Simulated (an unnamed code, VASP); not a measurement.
# In3BiP2: VASP beside the unnamed code

```xyz
6
Lattice="4.4484 0.0000 0.0000 -2.2242 3.8524 0.0000 0.0000 0.0000 11.0349" Properties=species:S:1:pos:R:3 pbc="T T T"
P     0.0000    0.0000    0.1620
P     0.0000    2.5683    3.5545
Bi    2.2242    1.2841    7.2905
In    0.0000    2.5683    0.9212
In    2.2242    1.2841    4.2965
In    0.0000    0.0000    8.6039
```

Alike in both runs: task single point; functional PBE; k mesh 6 × 6 × 2; occupations fermi-dirac, width 0.02 eV; no spin polarisation.

|  | VASP | unnamed code |
| --- | --- | --- |
| version | VASP 6.6.1 | unnamed code |
| potentials or method | VASP PAW PBE potentials, release 64 (P, Bi_d, In_d) | plane waves, PAW |
| plane-wave cutoff (eV) | 520 | 420 |
| valence electrons in the cell | 64 | 64 |

|  | VASP | unnamed code | unnamed code less VASP |
| --- | --- | --- | --- |
| pressure (GPa) | -1.3 | -1.3 | +0.03 |
| rms of the force components (eV/Å) | 0.023 | 0.023 | -0.0002 |

Atom by atom the forces differ by 0.001 eV/Å (rms over components).

Spin-orbit coupling is off throughout.

How long it took:

|  | VASP | unnamed code |
| --- | --- | --- |
| wall time | not given | 5.1 s |
| run on | 1 core | 2 threads |
| processor | Intel Xeon 6975P-C (Granite Rapids) | Arm Neoverse V1 |
| launch command | `mpirun -np 1 vasp_std > vasp.out` | `dft run input.yaml --threads 2 --pin off --max-ram 3686MiB --backend cpu --events-out ev --progress --plain --runs-dir out` |

Each time is that of a single run on a shared host, so it is rough. A run may also have computed things that aren't shown. The unnamed code was a development build.
